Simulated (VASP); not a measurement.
# C in VASP: single point with PBE

Aim: the single point of C with PBE.

Program: VASP 6.6.1. These are calculated values, not measurements. Logs are shortened: lines on timing, memory, paths and dates and some standing lists are left out, and cuts for length are marked.

## (1) The cell of the first run

The cell holds a slab with vacuum, 1 atom: a = 5.307 Å, b = 2.373 Å, c = 16.000 Å, α = 90.00°, β = 90.00°, γ = 90.00°.

## (2) Single point, PBE

Input file INCAR:

```
SYSTEM = C
PREC = Accurate ; ENCUT = 520
EDIFF = 1E-6 ; ISMEAR = -1
SIGMA = 0.05 ; LREAL = .False.
LASPH = .True. ; NELM = 120
ALGO = Normal ; ISIF = 2
LWAVE = .False. ; LCHARG = .False.
LDIPOL = .True. ; IDIPOL = 3
DIPOL = 0.5 0.5 0.500 ; GGA = PE
NBANDS = 8 ; GGA_COMPAT = .False.
NELMDL = -8
```

Input file KPOINTS:

```
Automatic mesh
0
Gamma
  7 15 1
  0 0 0
```

Input file POSCAR:

```
C
1.0
    5.3071701051      0.0000000000      0.0000000000
    0.0000000000      2.3734386246      0.0000000000
    0.0000000000      0.0000000000     16.0000000000
C
1
Direct
    0.0000000000      0.0000000000      0.5000000000
```

Potentials or basis: VASP PAW PBE potentials, release 64 (C).

Run with:

```
cat potpaw_PBE.64/C/POTCAR > POTCAR
mpirun -np 1 vasp_std > vasp.out
```

OUTCAR:

```text
SYSTEM = C
   PREC = Accurate
   ENCUT = 520
   EDIFF = 1E-6
   ISMEAR = -1
   LREAL = .False.
   LASPH = .True.
   NELM = 120
   ISIF = 2
   GGA = PE
   NELMDL = -8

 ion  position               nearest neighbor table
   1  0.000  0.000  0.500-

  LATTYP: Found a simple orthorhombic cell.
 ALAT       =     2.3734386246
 B/A-ratio  =     2.2360679775
 C/A-ratio  =     6.7412739618

  Lattice vectors:

 A1 = (   0.0000000000,  -2.3734386246,   0.0000000000)
 A2 = (   5.3071701051,   0.0000000000,   0.0000000000)
 A3 = (   0.0000000000,   0.0000000000,  16.0000000000)

Analysis of symmetry for initial positions (statically):
=====================================================================
 Subroutine PRICEL returns:
 Original cell was already a primitive cell.

 Routine SETGRP: Setting up the symmetry group for a
 simple orthorhombic supercell.

 Subroutine GETGRP returns: Found  8 space group operations
 (whereof  8 operations were pure point group operations)
 out of a pool of  8 trial point group operations.

The static configuration has the point symmetry D_2h.

Analysis of symmetry for dynamics (positions and initial velocities):
=====================================================================
 Subroutine PRICEL returns:
 Original cell was already a primitive cell.

 Routine SETGRP: Setting up the symmetry group for a
 simple orthorhombic supercell.

 Subroutine GETGRP returns: Found  8 space group operations
 (whereof  8 operations were pure point group operations)
 out of a pool of  8 trial point group operations.

The dynamic configuration has the point symmetry D_2h.

 Subroutine INISYM returns: Found  8 space group operations
 (whereof  8 operations are pure point group operations),
 and found     1 'primitive' translations

----------------------------------------------------------------------------------------

                                     Primitive cell

  volume of cell :     201.5399

  direct lattice vectors                    reciprocal lattice vectors
     5.307170105  0.000000000  0.000000000     0.188424335  0.000000000  0.000000000
     0.000000000  2.373438625  0.000000000     0.000000000  0.421329623  0.000000000
     0.000000000  0.000000000 16.000000000     0.000000000  0.000000000  0.062500000

  length of vectors
     5.307170105  2.373438625 16.000000000     0.188424335  0.421329623  0.062500000

  position of ions in fractional coordinates (direct lattice)
     0.000000000  0.000000000  0.500000000

  ion indices of the primitive-cell ions
   primitive index   ion index
                 1           1

----------------------------------------------------------------------------------------

 KPOINTS: Automatic mesh

Automatic generation of k-mesh.
 Grid dimensions read from file:
 generate k-points for:    7   15    1

 Generating k-lattice:

  Cartesian coordinates                     Fractional coordinates (reciprocal lattice)
     0.026917762  0.000000000  0.000000000     0.142857143  0.000000000  0.000000000
     0.000000000  0.028088642  0.000000000     0.000000000  0.066666667  0.000000000
     0.000000000  0.000000000  0.062500000     0.000000000  0.000000000  1.000000000

  Length of vectors
     0.026917762  0.028088642  0.062500000

  Shift w.r.t. Gamma in fractional coordinates (k-lattice)
     0.000000000  0.000000000  0.000000000

 Subroutine IBZKPT returns following result:
 ===========================================

 Found     32 irreducible k-points:

 Following reciprocal coordinates:
            Coordinates               Weight
  0.000000  0.000000  0.000000      1.000000
  0.142857  0.000000  0.000000      2.000000
  0.285714  0.000000  0.000000      2.000000
  0.428571  0.000000  0.000000      2.000000
  0.000000  0.066667  0.000000      2.000000
  0.142857  0.066667  0.000000      4.000000
[... 16 lines left out ...]
  0.285714  0.333333  0.000000      4.000000
  0.428571  0.333333  0.000000      4.000000
 [... further k-points ...]
   k-points           NKPTS =     32   k-points in BZ     NKDIM =     32   number of bands    NBANDS=      8
   number of dos      NEDOS =    301   number of ions     NIONS =      1
   total plane-waves  NPLWV =  86400
   dimension x,y,z NGX =    40 NGY =   18 NGZ =  120
   dimension x,y,z NGXF=    80 NGYF=   36 NGZF=  240
   ions per type =               1
   NGX,Y,Z   is equivalent  to a cutoff of  12.53, 12.61, 12.47 a.u.
   NGXF,Y,Z  is equivalent  to a cutoff of  25.06, 25.22, 24.94 a.u.
 SYSTEM =  C
   PREC   = accura    normal or accurate (medium, high low for compatibility)
   ISTART =      0    job   : 0-new  1-cont  2-samecut
   ICHARG =      2    charge: 1-file 2-atom 10-const
   ISPIN  =      1    spin polarized calculation?
   LNONCOLLINEAR =      F non collinear calculations
   LSORBIT =      F    spin-orbit coupling
   LASPH  =      T    aspherical Exc in radial PAW
   ENCUT  =  520.0 eV  38.22 Ry    6.18 a.u.   9.87  4.41 29.75*2*pi/ulx,y,z
   NELM   =    120;   NELMIN=  2; NELMDL= -8     # of ELM steps
   EDIFF  = 0.1E-05   stopping-criterion for ELM
   LREAL  =      F    real-space projection
[... 7 lines left out ...]
   TEBEG  =    0.0;   TEEND  =   0.0 temperature during run
   PSTRESS=    0.0 pullay stress
   NELECT =       4.0000    total number of electrons
   NUPDOWN=      -1.0000    fix difference up-down
   EMIN   =  10.00;   EMAX   =-10.00  energy-range for DOS
   EFERMI =   0.00;   METHOD = LEGACY
   ISMEAR =    -1;   SIGMA  =   0.05  broadening in eV -4-tet -1-fermi 0-gaus
   EFERMI_NEDOS =   21; number of points for ismear=-14 and -15
   IALGO  =     38    algorithm
   IMIX   =      4    mixing-type and parameters
     AMIX     =   0.40;   BMIX     =  1.00
     AMIX_MAG =   1.60;   BMIX_MAG =  1.00
  volume/ion in A,a.u.               =     201.54      1360.06
  Fermi-wavevector in a.u.,A,eV,Ry     =   0.443242  0.837606  2.673051  0.196464
  Thomas-Fermi vector in A             =   1.419628
   LORBIT       =      0    0 simple, 1 ext, 2 COOP (PROOUT), +10 PAW based schemes
   GGA     = PE    functional components
   LHFCALC =     F    Hartree Fock is set to
   AEXX    =    0.0000 exact exchange contribution
   IVDW    =     0    specifies the selected vdW correction
   LEPSILON=     F    determine dielectric tensor
   LRPA    =     F    only Hartree local field effects (RPA)
 non-spin polarized calculation
  energy-cutoff  :      520.00
  volume of cell :      201.54
 maximum number of plane-waves:      5463
 NGX is ok and might be reduce to    40

 number of electron       4.0000000 magnetization

 dipolmoment           0.000000      0.000000     -0.000000 electrons x Angstroem

 Free energy of the ion-electron system (eV)
  ---------------------------------------------------
  ext. energy  EPLUGINS =         0.00000000
  ---------------------------------------------------
  free energy    TOTEN  =        -2.41853747 eV

  energy without entropy =       -2.39951186  energy(sigma->0) =       -2.40902466

 E-fermi :  -5.6779     XC(G=0):  -1.5601

 val. band max:       -5.7010023791   @ k =   0.4286   0.3333   0.0000
 cond. band min:      -5.5517355457   @ k =   0.4286   0.2000   0.0000
 fundamental gap:      0.1492668334
 Fermi energy:        -5.6779179214

 k-point     1 :       0.0000    0.0000    0.0000
  band No.  band energies     occupation
      1     -15.1056      2.00000
      2      -6.1107      1.99965
      3      -6.0016      1.99692
      4      -0.4156      0.00000
      5      -0.3324      0.00000
      6       0.4261      0.00000
      7       0.6876      0.00000
      8       2.0689      0.00000

 k-point     2 :       0.1429    0.0000    0.0000
  band No.  band energies     occupation
      1     -15.1036      2.00000
      2      -6.1054      1.99961
      3      -6.0402      1.99857
      4      -0.4155      0.00000
      5      -0.1909      0.00000
      6       0.5156      0.00000
      7       0.8095      0.00000
      8       2.1665      0.00000

 k-point     3 :       0.2857    0.0000    0.0000
  band No.  band energies     occupation
      1     -15.0990      2.00000
      2      -6.1236      1.99973
      3      -6.0933      1.99951
      4      -0.4153      0.00000
      5       0.2034      0.00000
      6       0.7809      0.00000
      7       1.1631      0.00000
      8       2.2099      0.00000

 k-point     4 :       0.4286    0.0000    0.0000
  band No.  band energies     occupation
      1     -15.0954      2.00000
      2      -6.1877      1.99993
      3      -6.0835      1.99940
      4      -0.4152      0.00000
      5       0.7920      0.00000
      6       1.1949      0.00000
      7       1.4888      0.00000
      8       1.8006      0.00000

 k-point     5 :       0.0000    0.0667    0.0000
  band No.  band energies     occupation
      1     -15.0218      2.00000
      2      -6.0375      1.99849
      3      -5.9307      1.98733
      4      -0.7569      0.00000
      5      -0.2138      0.00000
      6       0.5390      0.00000
      7       0.8056      0.00000
      8       2.1869      0.00000
[... 177 lines left out ...]
 k-point    22 :       0.1429    0.3333    0.0000
  band No.  band energies     occupation
      1     -13.1494      2.00000
      2      -5.7051      1.26516
      3      -4.6115      0.00000
      4      -4.5789      0.00000
      5       2.6728      0.00000
      6       3.2831      0.00000
      7       3.7384      0.00000
      8       5.0388      0.00000

 k-point    23 :       0.2857    0.3333    0.0000
  band No.  band energies     occupation
      1     -13.1461      2.00000
      2      -5.7028      1.24416
      3      -4.6230      0.00000
      4      -4.6058      0.00000
      5       2.9913      0.00000
      6       3.5683      0.00000
      7       4.0334      0.00000
      8       4.9076      0.00000

 k-point    24 :       0.4286    0.3333    0.0000
  band No.  band energies     occupation
      1     -13.1434      2.00000
      2      -5.7010      1.22683
      3      -4.6578      0.00000
      4      -4.6012      0.00000
      5       3.4358      0.00000
      6       4.0433      0.00000
      7       4.2005      0.00000
      8       4.7188      0.00000

 [... further k-points ...]

------------------------ aborting loop because EDIFF is reached ----------------------------------------

 vacuum level on the upper side and lower side of the slab       (xc-potential included)        -0.171        -0.171

  FORCE on cell =-STRESS in cart. coord.  units (eV):
  Direction    XX          YY          ZZ          XY          YZ          ZX
  --------------------------------------------------------------------------------------
  -------------------------------------------------------------------------------------
  Total       -0.0251942     -6.3910993     -0.0061277     -0.0000000      0.0000000      0.0000000
  in kB       -0.2002860    -50.8071869     -0.0487131     -0.0000000      0.0000000      0.0000000
  external PRESSURE =     -17.0187286 kB  Pullay stress =       0.0000000 kB

 VOLUME and BASIS-vectors are now :
 -----------------------------------------------------------------------------
  energy-cutoff  :      520.00
  volume of cell :      201.54
      direct lattice vectors                 reciprocal lattice vectors
     5.307170105  0.000000000  0.000000000     0.188424335  0.000000000  0.000000000
     0.000000000  2.373438625  0.000000000     0.000000000  0.421329623  0.000000000
     0.000000000  0.000000000 16.000000000     0.000000000  0.000000000  0.062500000

 POSITION                                       TOTAL-FORCE (eV/Angst)
 -----------------------------------------------------------------------------------
      0.00000      0.00000      8.00000         0.000000      0.000000      0.000000
 -----------------------------------------------------------------------------------
    total drift:                               -0.000000     -0.000000      0.000000

  FREE ENERGIE OF THE ION-ELECTRON SYSTEM (eV)
  ---------------------------------------------------
  free  energy   TOTEN  =        -2.4185374695 eV

  energy  without entropy=       -2.3995118594  energy(sigma->0) =       -2.40902466

 vacuum level on the upper side and lower side of the slab         0.340         0.340
```

Run time: 80 s. Hardware: 1 thread of Intel Xeon 8481C, shared host; peak memory 0.29 GiB.

What came out:

```
Free energy            : -2.4185 eV
Band gap on the k mesh : zero (bands 2 and 3 overlap by 1.03 eV)
```

Levels at points of the mesh, in eV from the Fermi level:
| k point | band 1 | band 2 | band 3 | band 4 | band 5 | band 6 | band 7 |
| --- | --- | --- | --- | --- | --- | --- | --- |
| (0.00, 0.00, 0.00) | -9.43 | -0.43 | -0.32 | 5.26 | 5.35 | 6.10 | 6.37 |

The gap in the log of VASP goes by the Fermi energy; the results here count the filled bands.